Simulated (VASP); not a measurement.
Input of a VASP 6.6.1 run:

The input INCAR:

```
PREC = Accurate ; ENCUT = 500
EDIFF = 1E-6 ; ISMEAR = -1
SIGMA = 0.1 ; LREAL = F
LASPH = T ; NELM = 120
ALGO = Normal ; ISIF = 2
LWAVE = F ; LCHARG = F
GGA = RE ; NBANDS = 18
GGA_COMPAT = F
```

The input KPOINTS:

```
regular mesh
0
Gamma
  8 8 4
```

Contents of POSCAR:

```
Sc
1.0
    3.3090000000      0.0000000000      0.0000000000
   -1.6545000000      2.8656780000      0.0000000000
    0.0000000000      0.0000000000      5.2733000000
Sc
2
Direct
    0.3333333333      0.6666666667      0.2500000000
    0.6666666667      0.3333333333      0.7500000000
```

Potentials or basis: VASP PAW PBE potentials, release 64 (Sc_sv).

The run is started by

```bash
$ cat potpaw_PBE.64/Sc_sv/POTCAR > POTCAR
$ mpirun -np 1 vasp_std > vasp.out
```

(1) Estimate the band gap on the k mesh.

(2) Estimate the pressure.

Results:

(1) zero (bands 11 and 12 overlap by 1.35 eV).

(2) 0.9 GPa.

Caveat: the PAW data sets were made with another functional, which shifts forces and pressure a little.

The revPBE single point behind this (2 atoms in its input) took 16 s (wall time) on one MPI rank of Intel Xeon 8481C. The host was shared, so the time is rough.
